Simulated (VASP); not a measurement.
**Nb: relaxation of cell and atoms with r2SCAN**

Nb:

```
Nb
1.0
     2.67388    0.00000    0.00000
     0.00000    2.67388    0.00000
     0.00000    0.00000    2.67388
Nb
1
Direct
  0.00000 0.00000 0.00000
```

This isn't the form of Nb at room conditions, which is bcc.

```json
{
  "Program": "VASP 6.6.1",
  "Task": "relaxation of cell and atoms",
  "Functional": "r2SCAN",
  "Potentials or basis": "VASP PAW PBE potentials, release 64 (Nb_sv)",
  "Cutoff": "600 eV",
  "k mesh": "6 × 6 × 6",
  "Occupations": "gaussian, width 0.1 eV",
  "Spin": "no spin polarisation",
  "Dipole correction": "no",
  "Further INCAR settings": "ALGO = Normal; EDIFF = 1e-07; IBRION = 2; EDIFFG = -0.04; NSW = 90; ISIF = 3"
}
```

```yaml
Relaxed_volume: 20.34 Å³/atom
Relaxed_cell: a = 2.730 Å, b = 2.730 Å, c = 2.730 Å, α = 90.00°, β = 90.00°, γ = 90.00°
Space_group_after_relaxing_to_0.1_Å: Pm-3m (No. 221)
Energy_gained_by_relaxing: 33.7 meV/atom
Ionic_steps: 3
Pressure_after_relaxing: -0.2 GPa
Band_gap_on_the_k_mesh: zero (an odd number of electrons rules out a gap without spin polarisation)
```

The path:
```csv
step,energy change (eV),largest force (eV/Å),pressure (GPa),volume (Å³)
1,0.0000,0.0000,9.59,19.12
2,0.0512,0.0000,-11.57,22.46
3,-0.0337,0.0000,-0.24,20.34
```

Final structure:
```
Nb
1.0
     2.72968    0.00000    0.00000
     0.00000    2.72968    0.00000
     0.00000    0.00000    2.72968
Nb
1
Direct
  0.00000 0.00000 0.00000
```

Levels at points of the mesh, in eV from the Fermi level:
| k point | band 4 | band 5 | band 6 | band 7 | band 8 | band 9 | band 10 |
| --- | --- | --- | --- | --- | --- | --- | --- |
| (0.00, 0.00, 0.00) | -30.83 | -5.76 | -2.83 | -2.83 | 5.58 | 5.58 | 5.58 |
| (0.50, 0.00, 0.00) | -30.70 | -2.48 | -1.90 | 0.51 | 2.30 | 2.30 | 5.91 |
| (0.50, 0.50, 0.00) | -30.57 | -3.96 | -0.98 | 2.98 | 2.98 | 6.10 | 6.10 |
| (0.50, 0.50, 0.50) | -31.92 | -2.24 | -2.24 | -2.24 | 7.79 | 7.79 | 7.80 |

Wall time 42 s on 1 thread of AMD EPYC 9R45 96-Core Processor (Zen 5), on a shared host, peak memory 0.12 GiB.

Caveat: the k points lie up to 0.38 Å⁻¹ apart in the final cell, too coarse for converged energies and pressures of a metal; the PAW data sets were made with another functional, which shifts forces and pressure a little.
